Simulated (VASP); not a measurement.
Input of a VASP 6.6.1 run:

INCAR

```
PREC = Accurate
ENCUT = 500
EDIFF = 1E-6
ISMEAR = 0
SIGMA = 0.01
LREAL = F
LASPH = T
NELM = 120
ALGO = Normal
ISIF = 2
LWAVE = F
LCHARG = F
GGA = PS
NBANDS = 16
GGA_COMPAT = F
```

Contents of KPOINTS:

```
regular mesh
0
Gamma
  6 6 6
```

File POSCAR:

```
GaP
1.0
    0.0426270043      2.7522958510      2.7522958510
    2.7522958510      0.0426270043      2.7522958510
    2.7522958510      2.7522958510      0.0426270043
Ga P
1 1
Direct
    0.0009967346      0.0009967346      0.0009967346
    0.2490032654      0.2490032654      0.2490032654
```

Potentials or basis: VASP PAW PBE potentials, release 64 (Ga_d, P).

Command:

```sh
$ cat potpaw_PBE.64/Ga_d/POTCAR potpaw_PBE.64/P/POTCAR > POTCAR
$ mpirun -np 1 vasp_std > vasp.out
```

Problem. Predict the band gap on the k mesh.

Solution. 1.40 eV, indirect (least direct gap 1.61 eV).

Problem. Predict the pressure.

Solution. -1.1 GPa.

Stress tensor (GPa, compression positive):
```
-1.10 -1.05 -1.05
-1.05 -1.10 -1.05
-1.05 -1.05 -1.10
```

Caveat: the PAW data sets were made with another functional, which shifts forces and pressure a little. A k mesh can miss the band edges.

Timing: the PBEsol single point behind this (2 atoms in its input) took 22 s of wall time on one MPI rank of Intel Xeon 8259CL. The host was shared with other jobs.
